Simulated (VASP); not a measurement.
Write the native input for VASP 6.6.1 that does the following.

```
Task                   : relaxation of cell and atoms
Functional             : PBE
Potentials or basis    : VASP PAW PBE potentials, release 64 (In_d, Se)
Cutoff                 : 500 eV
k mesh                 : 8 × 8 × 6
Occupations            : gaussian, width 0.1 eV
Spin                   : no spin polarisation
Dipole correction      : no
Further INCAR settings : ALGO = Normal; EDIFF = 1e-07; IBRION = 2; EDIFFG = -0.01; NSW = 100; ISIF = 3
```

The structure of In2Se3 lies in POSCAR:

```
In2Se3
1.0
    2.7865882649     -5.4775726179      0.0000000000
    2.7865882649      5.4775726179      0.0000000000
    0.0000000000      0.0000000000      5.9927571627
In Se
2 3
Direct
    0.0000000000      0.0000000000      0.0000000000
    0.0000000000      0.0000000000      0.5000000000
    0.5000000000      0.5000000000      0.5000000000
    0.2517338449      0.7482661551      0.5000000000
    0.7482661551      0.2517338449      0.5000000000
```

The cell was generated, and may not be a known phase.

One way to write it, as run:

INCAR

```
SYSTEM = In2Se3
ALGO = Normal ; EDIFF = 1E-7
EDIFFG = -0.01 ; ENCUT = 500
GGA = PE ; GGA_COMPAT = .FALSE.
IBRION = 2 ; ISIF = 3
ISMEAR = 0 ; LASPH = .TRUE.
LCHARG = .FALSE. ; LREAL = .FALSE.
LWAVE = .FALSE. ; NELM = 120
NELMIN = 4 ; NSW = 100
PREC = Accurate ; SIGMA = 0.1
```

KPOINTS

```
k-points
0
G
  8 8 6
  0 0 0
```

Potentials or basis: VASP PAW PBE potentials, release 64 (In_d, Se).

The run is started by

```console
$ cat potpaw_PBE.64/In_d/POTCAR potpaw_PBE.64/Se/POTCAR > POTCAR
$ mpirun -np 1 vasp_std > vasp.out
```

Results of the run:

```
Relaxed volume                        : 36.67 Å³/atom
Relaxed cell                          : a = 6.156 Å, b = 6.156 Å, c = 6.016 Å, α = 90.00°, β = 90.00°, γ = 126.47°
Space group after relaxing (to 0.1 Å) : Cmmm (No. 65)
Energy gained by relaxing             : 0.2 meV/atom
Ionic steps                           : 7
Pressure after relaxing               : 0.0 GPa
Largest force after relaxing          : 0.008 eV/Å
Band gap on the k mesh                : zero (bands 22 and 23 overlap by 1.01 eV)
```

Caveat: spin-orbit coupling is left out, which moves the levels of the heavy elements.

Run time: 13 min on 1 thread of Intel(R) Xeon(R) 6975P-C (Granite Rapids) (shared host), peak memory 0.57 GiB.
